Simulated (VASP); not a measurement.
# Si2P (Cmcm) in VASP: single point with PBE

Aim: the single point of Si2P with PBE.

Everything below comes from runs of VASP 6.6.1. Logs are shortened: lines on timing, memory, paths and dates and some standing lists are left out, and cuts for length are marked.

### Step 1. The cell of the first run

The typed cell holds 6 atoms: a = 5.126 Å, b = 5.126 Å, c = 4.551 Å, α = 90.00°, β = 90.00°, γ = 49.65°.

The cell was generated, and may not be a known phase.

### Step 2. Single point, PBE

Input file INCAR:

```
SYSTEM = Si2P
PREC     = Accurate       ! precision mode
ENCUT    = 500            ! plane-wave cutoff, eV
EDIFF    = 1E-6           ! SCF threshold, eV
ISMEAR   = 0              ! smearing method
SIGMA    = 0.2            ! smearing width, eV
LREAL    = .FALSE.        ! projectors in reciprocal space
LASPH    = .TRUE.         ! aspherical terms in the spheres
NELM     = 120            ! most SCF steps
ALGO     = Normal         ! electronic algorithm
ISIF     = 2              ! what is computed and relaxed
LWAVE    = .FALSE.        ! write WAVECAR
LCHARG   = .FALSE.        ! write CHGCAR
GGA      = PE             ! functional
NBANDS   = 22             ! bands
GGA_COMPAT= .FALSE.
```

Input file KPOINTS:

```
regular mesh
0
G
  4 4 3
  0 0 0
```

Input file POSCAR:

```
Si2P
1.0
    4.6525658375     -2.1522842751      0.0000000000
    4.6525658375      2.1522842751      0.0000000000
    0.0000000000      0.0000000000      4.5506225576
Si P
4 2
Direct
    0.8881258777      0.3889576740      0.7500000000
    0.6110423260      0.1118741223      0.7500000000
    0.3889576740      0.8881258777      0.2500000000
    0.1118741223      0.6110423260      0.2500000000
    0.2498379594      0.7501620406      0.7500000000
    0.7501620406      0.2498379594      0.2500000000
```

Potentials or basis: VASP PAW PBE potentials, release 64 (Si, P).

Started as:

```console
$ cat potpaw_PBE.64/Si/POTCAR potpaw_PBE.64/P/POTCAR > POTCAR
$ mpirun -np 1 vasp_std > vasp.out
```

OUTCAR:

```text
SYSTEM = Si2P
   PREC = Accurate
   ENCUT = 500
   EDIFF = 1E-6
   ISMEAR = 0
   LREAL = .FALSE.
   LASPH = .TRUE.
   NELM = 120
   ISIF = 2
   GGA = PE

 ion  position               nearest neighbor table
   1  0.888  0.389  0.750-   5 2.51   5 2.51   2 2.58   6 2.62   6 2.62   2 2.99   2 2.99   4 3.08
                             4 3.08   3 3.13   3 3.13   3 3.13   3 3.13
   2  0.611  0.112  0.750-   5 2.51   5 2.51   1 2.58   6 2.62   6 2.62   1 2.99   1 2.99   3 3.08
                             3 3.08   4 3.13   4 3.13   4 3.13   4 3.13
   3  0.389  0.888  0.250-   6 2.51   6 2.51   4 2.58   5 2.62   5 2.62   4 2.99   4 2.99   2 3.08
                             2 3.08   1 3.13   1 3.13   1 3.13   1 3.13
   4  0.112  0.611  0.250-   6 2.51   6 2.51   3 2.58   5 2.62   5 2.62   3 2.99   3 2.99   1 3.08
                             1 3.08   2 3.13   2 3.13   2 3.13   2 3.13
   5  0.250  0.750  0.750-   1 2.51   2 2.51   1 2.51   2 2.51   3 2.62   4 2.62   3 2.62   4 2.62

   6  0.750  0.250  0.250-   3 2.51   4 2.51   4 2.51   3 2.51   1 2.62   2 2.62   1 2.62   2 2.62

  LATTYP: Found a base centered orthorhombic cell.
 ALAT       =     4.3045685502
 B/A-ratio  =     2.1616874180
 C/A-ratio  =     1.0571611311

  Lattice vectors:

 A1 = (  -4.6525658375,  -2.1522842751,   0.0000000000)
 A2 = (   4.6525658375,  -2.1522842751,   0.0000000000)
 A3 = (   0.0000000000,   0.0000000000,   4.5506225576)

Analysis of symmetry for initial positions (statically):
=====================================================================
 Subroutine PRICEL returns:
 Original cell was already a primitive cell.

 Routine SETGRP: Setting up the symmetry group for a
 base centered orthorhombic supercell.

 Subroutine GETGRP returns: Found  8 space group operations
 (whereof  4 operations were pure point group operations)
 out of a pool of  8 trial point group operations.

The static configuration has the point symmetry C_2h.
 The point group associated with its full space group is D_2h.

Analysis of symmetry for dynamics (positions and initial velocities):
=====================================================================
 Subroutine PRICEL returns:
 Original cell was already a primitive cell.

 Routine SETGRP: Setting up the symmetry group for a
 base centered orthorhombic supercell.

 Subroutine GETGRP returns: Found  8 space group operations
 (whereof  4 operations were pure point group operations)
 out of a pool of  8 trial point group operations.

The dynamic configuration has the point symmetry C_2h.
 The point group associated with its full space group is D_2h.

 Subroutine INISYM returns: Found  8 space group operations
 (whereof  4 operations are pure point group operations),
 and found     1 'primitive' translations

----------------------------------------------------------------------------------------

                                     Primitive cell

  volume of cell :      91.1366

  direct lattice vectors                    reciprocal lattice vectors
     4.652565838 -2.152284275  0.000000000     0.107467582 -0.232311320  0.000000000
     4.652565838  2.152284275  0.000000000     0.107467582  0.232311320  0.000000000
     0.000000000  0.000000000  4.550622558     0.000000000  0.000000000  0.219750152

  length of vectors
     5.126275107  5.126275107  4.550622558     0.255964510  0.255964510  0.219750152

  position of ions in fractional coordinates (direct lattice)
     0.888125878  0.388957674  0.750000000
     0.611042326  0.111874122  0.750000000
     0.388957674  0.888125878  0.250000000
     0.111874122  0.611042326  0.250000000
     0.249837959  0.750162041  0.750000000
     0.750162041  0.249837959  0.250000000

  ion indices of the primitive-cell ions
   primitive index   ion index
                 1           1
                 2           2
                 3           3
                 4           4
                 5           5
                 6           6

----------------------------------------------------------------------------------------

 KPOINTS: regular mesh

Automatic generation of k-mesh.
 Grid dimensions read from file:
 generate k-points for:    4    4    3

 Generating k-lattice:

  Cartesian coordinates                     Fractional coordinates (reciprocal lattice)
     0.026866895 -0.058077830  0.000000000     0.250000000  0.000000000  0.000000000
     0.026866895  0.058077830  0.000000000     0.000000000  0.250000000  0.000000000
     0.000000000  0.000000000  0.073250051     0.000000000  0.000000000  0.333333333

  Length of vectors
     0.063991127  0.063991127  0.073250051

  Shift w.r.t. Gamma in fractional coordinates (k-lattice)
     0.000000000  0.000000000  0.000000000

 Subroutine IBZKPT returns following result:
 ===========================================

 Found     14 irreducible k-points:

 Following reciprocal coordinates:
            Coordinates               Weight
  0.000000  0.000000  0.000000      1.000000
  0.250000  0.000000  0.000000      4.000000
  0.500000  0.000000  0.000000      2.000000
  0.250000  0.250000  0.000000      2.000000
  0.500000  0.250000  0.000000      4.000000
 -0.250000  0.250000  0.000000      2.000000
  0.500000  0.500000  0.000000      1.000000
  0.000000  0.000000  0.333333      2.000000
  0.250000  0.000000  0.333333      8.000000
  0.500000  0.000000  0.333333      4.000000
  0.250000  0.250000  0.333333      4.000000
  0.500000  0.250000  0.333333      8.000000
 -0.250000  0.250000  0.333333      4.000000
  0.500000  0.500000  0.333333      2.000000
   k-points           NKPTS =     14   k-points in BZ     NKDIM =     14   number of bands    NBANDS=     22
   number of dos      NEDOS =    301   number of ions     NIONS =      6
   total plane-waves  NPLWV =  57600
   dimension x,y,z NGX =    40 NGY =   40 NGZ =   36
   dimension x,y,z NGXF=    80 NGYF=   80 NGZF=   72
   ions per type =               4   2
   NGX,Y,Z   is equivalent  to a cutoff of  12.97, 12.97, 13.15 a.u.
   NGXF,Y,Z  is equivalent  to a cutoff of  25.94, 25.94, 26.30 a.u.
 SYSTEM =  Si2P
   PREC   = accura    normal or accurate (medium, high low for compatibility)
   ISTART =      0    job   : 0-new  1-cont  2-samecut
   ICHARG =      2    charge: 1-file 2-atom 10-const
   ISPIN  =      1    spin polarized calculation?
   LNONCOLLINEAR =      F non collinear calculations
   LSORBIT =      F    spin-orbit coupling
   LASPH  =      T    aspherical Exc in radial PAW
   ENCUT  =  500.0 eV  36.75 Ry    6.06 a.u.   9.35  9.35  8.30*2*pi/ulx,y,z
   NELM   =    120;   NELMIN=  2; NELMDL= -5     # of ELM steps
   EDIFF  = 0.1E-05   stopping-criterion for ELM
   LREAL  =      F    real-space projection
   EDIFFG = 0.1E-04   stopping-criterion for IOM
   NSW    =      0    number of steps for IOM
   IBRION =     -1    ionic relax: 0-MD 1-quasi-New 2-CG
   NFREE  =      0    steps in history (QN), initial steepest desc. (CG)
   ISIF   =      2    stress and relaxation
   ISYM   =      2    0-nonsym 1-usesym 2-fastsym
   POTIM  = 0.5000    time-step for ionic-motion
   TEBEG  =    0.0;   TEEND  =   0.0 temperature during run
   PSTRESS=    0.0 pullay stress
   NELECT =      26.0000    total number of electrons
   NUPDOWN=      -1.0000    fix difference up-down
   EMIN   =  10.00;   EMAX   =-10.00  energy-range for DOS
   EFERMI =   0.00;   METHOD = LEGACY
   ISMEAR =     0;   SIGMA  =   0.20  broadening in eV -4-tet -1-fermi 0-gaus
   EFERMI_NEDOS =   21; number of points for ismear=-14 and -15
   IALGO  =     38    algorithm
   IMIX   =      4    mixing-type and parameters
     AMIX     =   0.40;   BMIX     =  1.00
     AMIX_MAG =   1.60;   BMIX_MAG =  1.00
  volume/ion in A,a.u.               =      15.19       102.50
  Fermi-wavevector in a.u.,A,eV,Ry     =   1.077709  2.036575 15.802586  1.161457
  Thomas-Fermi vector in A             =   2.213628
   LORBIT       =      0    0 simple, 1 ext, 2 COOP (PROOUT), +10 PAW based schemes
   GGA     = PE    functional components
   LHFCALC =     F    Hartree Fock is set to
   AEXX    =    0.0000 exact exchange contribution
   IVDW    =     0    specifies the selected vdW correction
   LEPSILON=     F    determine dielectric tensor
   LRPA    =     F    only Hartree local field effects (RPA)
 non-spin polarized calculation
 Gauss-broadening in eV      SIGMA  =   0.20
  energy-cutoff  :      500.00
  volume of cell :       91.14
 maximum number of plane-waves:      2327
 NGX is ok and might be reduce to    40

 number of electron      26.0000000 magnetization

 Free energy of the ion-electron system (eV)
  ---------------------------------------------------
  ext. energy  EPLUGINS =         0.00000000
  ---------------------------------------------------
  free energy    TOTEN  =       -30.05329063 eV

  energy without entropy =      -30.03222381  energy(sigma->0) =      -30.04275722

 E-fermi :   9.1875     XC(G=0): -11.0231

 val. band max:        9.1263873658   @ k =   0.5000   0.5000   0.0000
 cond. band min:       9.2048540689   @ k =   0.2500   0.2500   0.3333
 fundamental gap:      0.0784667031
 Fermi energy:         9.1875049251

 k-point     1 :       0.0000    0.0000    0.0000
  band No.  band energies     occupation
      1      -5.9255      2.00000
      2      -0.3999      2.00000
      3       1.3413      2.00000
      4       1.8901      2.00000
      5       2.0354      2.00000
      6       2.2094      2.00000
[... 14 lines left out ...]
     21      14.6428      0.00000
     22      15.2990      0.00000

 k-point     2 :       0.2500    0.0000    0.0000
  band No.  band energies     occupation
      1      -5.3861      2.00000
      2      -1.4484      2.00000
      3       0.7198      2.00000
      4       0.7763      2.00000
      5       2.4071      2.00000
      6       2.6711      2.00000
[... 14 lines left out ...]
     21      14.9673      0.00000
     22      15.7675      0.00000
[... 273 lines left out ...]
     21      14.4835      0.00000
     22      14.7102      0.00000

 k-point    14 :       0.5000    0.5000    0.3333
  band No.  band energies     occupation
      1      -4.6506      2.00000
      2      -2.4967      2.00000
      3      -1.1662      2.00000
      4       1.1030      2.00000
      5       2.1176      2.00000
      6       2.8373      2.00000
[... 14 lines left out ...]
     21      12.5005      0.00000
     22      12.6674      0.00000

------------------------ aborting loop because EDIFF is reached ----------------------------------------

  FORCE on cell =-STRESS in cart. coord.  units (eV):
  Direction    XX          YY          ZZ          XY          YZ          ZX
  --------------------------------------------------------------------------------------
  -------------------------------------------------------------------------------------
  Total       -0.0408671     -0.2428719     -0.0583958      0.0000000      0.0000000      0.0000000
  in kB       -0.7184419     -4.2696757     -1.0265948      0.0000000      0.0000000      0.0000000
  external PRESSURE =      -2.0049041 kB  Pullay stress =       0.0000000 kB

 VOLUME and BASIS-vectors are now :
 -----------------------------------------------------------------------------
  energy-cutoff  :      500.00
  volume of cell :       91.14
      direct lattice vectors                 reciprocal lattice vectors
     4.652565838 -2.152284275  0.000000000     0.107467582 -0.232311320  0.000000000
     4.652565838  2.152284275  0.000000000     0.107467582  0.232311320  0.000000000
     0.000000000  0.000000000  4.550622558     0.000000000  0.000000000  0.219750152

 POSITION                                       TOTAL-FORCE (eV/Angst)
 -----------------------------------------------------------------------------------
      5.94172     -1.07435      3.41297        -0.028902     -0.001980      0.000000
      3.36342     -1.07435      3.41297         0.028902     -0.001980      0.000000
      5.94172      1.07435      1.13766        -0.028902      0.001980      0.000000
      3.36342      1.07435      1.13766         0.028902      0.001980     -0.000000
      4.65257      1.07684      3.41297         0.000000     -0.000873      0.000000
      4.65257     -1.07684      1.13766         0.000000      0.000873     -0.000000
 -----------------------------------------------------------------------------------
    total drift:                               -0.000000     -0.000000     -0.000000

  FREE ENERGIE OF THE ION-ELECTRON SYSTEM (eV)
  ---------------------------------------------------
  free  energy   TOTEN  =       -30.0532906333 eV

  energy  without entropy=      -30.0322238074  energy(sigma->0) =      -30.04275722
```

It took 72 s on 1 thread of Intel Xeon 8481C, shared host; peak memory 0.22 GiB.

What came out:

```
Free energy            : -30.0533 eV
Pressure               : -0.2 GPa
Largest force          : 0.029 eV/Å
Band gap on the k mesh : zero (bands 13 and 14 overlap by 2.98 eV)
```

Forces on the atoms (eV/Å):
```
Si  -0.029 -0.002  0.000
Si   0.029 -0.002  0.000
Si  -0.029  0.002  0.000
Si   0.029  0.002  0.000
P    0.000 -0.001  0.000
P    0.000  0.001  0.000
```

Caveat: the k points lie up to 0.46 Å⁻¹ apart, too coarse for converged energies and pressures of a metal.

The gap in the log of VASP goes by the Fermi energy; the results here count the filled bands.